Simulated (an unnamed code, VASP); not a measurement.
# Two plane-wave programs on Cd2SeS

```
Cd S Se
1.0
     4.28982    0.00000    0.00000
     0.00000    6.99156    0.00000
     0.00000    0.00000   14.86896
Cd S Se
8 4 4
Direct
  0.00000 0.99197 0.15690
  0.50000 0.99121 0.39561
  0.50000 0.49121 0.08168
  0.00000 0.49197 0.32038
  0.00000 0.00581 0.65370
  0.50000 0.00815 0.91588
  0.50000 0.50815 0.56140
  0.00000 0.50581 0.82358
  0.00000 0.62009 0.15798
  0.50000 0.62040 0.39716
  0.50000 0.12040 0.08012
  0.00000 0.12009 0.31930
  0.00000 0.62460 0.65272
  0.50000 0.62579 0.91344
  0.50000 0.12579 0.56384
  0.00000 0.12460 0.82457
```

Alike in both runs: functional PBE; k mesh 6 × 4 × 2; occupations gaussian, width 0.05 eV; no spin polarisation.

The unnamed code relaxed the structure, and its values are those at the end. VASP's run is a single point on that final structure, the one shown.

|  | VASP | unnamed code |
| --- | --- | --- |
| version | VASP 6.6.1 | unnamed code |
| potentials or method | VASP PAW PBE potentials, release 64 (Cd, S, Se), cutoff 400 eV | scalar-relativistic, plane waves, PAW |
| valence electrons in the cell | 144 | 248 |

The unnamed code gave:

| Property | Result |
| --- | --- |
| gap on the k mesh at the Fermi level (eV) | 0.66 |
| least direct gap on the mesh (eV) | 0.66 |
| pressure (GPa) | -0.1 |
| rms of the force components (eV/Å) | 0.009 |

**Question.** What did VASP give for the same quantities?

**Answer.** gap on the k mesh at the Fermi level (eV): 0.65; least direct gap on the mesh (eV): 0.65; pressure (GPa): -0.2; rms of the force components (eV/Å): 0.009.

The functional is the same, so the differences come from potentials, cutoffs and numerics. VASP's potentials hold 144 valence electrons a cell and the unnamed code's 248, so a difference there can come from the potentials and not from the codes. The unnamed code's warnings: stress scf threshold loose.

Cost of the runs:

|  | unnamed code | VASP |
| --- | --- | --- |
| wall time | 144 s | not given |
| run on | 4 threads | 1 core |
| processor | AMD EPYC 7R43 (Zen 3) | AMD EPYC 7R13 (Zen 3) |
| launch command | `dft run input.yaml --threads 4 --pin off --max-ram 10240MiB --backend cpu --events-out ev --progress --plain --runs-dir out` | `mpirun -np 1 vasp_std > vasp.out` |

Each time is that of a single run on a host shared with other jobs, which can slow it. The unnamed code's time covers its whole relaxation, of 4 steps. The unnamed code was a development build.
